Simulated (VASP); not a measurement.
A run of VASP 6.6.1:

The input INCAR:

```
SYSTEM = BP
PREC = Accurate
ENCUT = 420
EDIFF = 1E-6
ISMEAR = 0
SIGMA = 0.05
LREAL = .FALSE.
LASPH = .TRUE.
NELM = 120
ALGO = Normal
ISIF = 2
LWAVE = .FALSE.
LCHARG = .FALSE.
LDIPOL = .TRUE.
IDIPOL = 3
DIPOL = 0.5 0.5 0.352
GGA = PE
IVDW = 12
NBANDS = 16
GGA_COMPAT = .FALSE.
NELMDL = -8
```

Contents of KPOINTS:

```
Automatic mesh
0
G
  9 9 1
  0 0 0
```

Contents of POSCAR:

```
BP
1.0
    3.2059830106      0.0000000000      0.0000000000
   -1.6029915053      2.7764627313      0.0000000000
    0.0000000000      0.0000000000     17.5000000000
B P
2 2
Direct
    0.3333333333      0.6666666667      0.2571428571
    0.3333333333      0.8333333333      0.4474285714
    0.6666666667      0.3333333333      0.2571428571
    0.0000000000      1.1666666667      0.4474285714
```

Potentials or basis: VASP PAW PBE potentials, release 64 (B, P).

Command:

```bash
$ cat potpaw_PBE.64/B/POTCAR potpaw_PBE.64/P/POTCAR > POTCAR
$ mpirun -np 1 vasp_std > vasp.out
```

Hardware: 1 thread of Intel Xeon 8481C (shared host).

Estimate the wall time of this run.

It took 100 s on 1 thread of Intel Xeon 8481C (shared host), peak memory 0.28 GiB. Counts: scf iterations 24, k points 41.
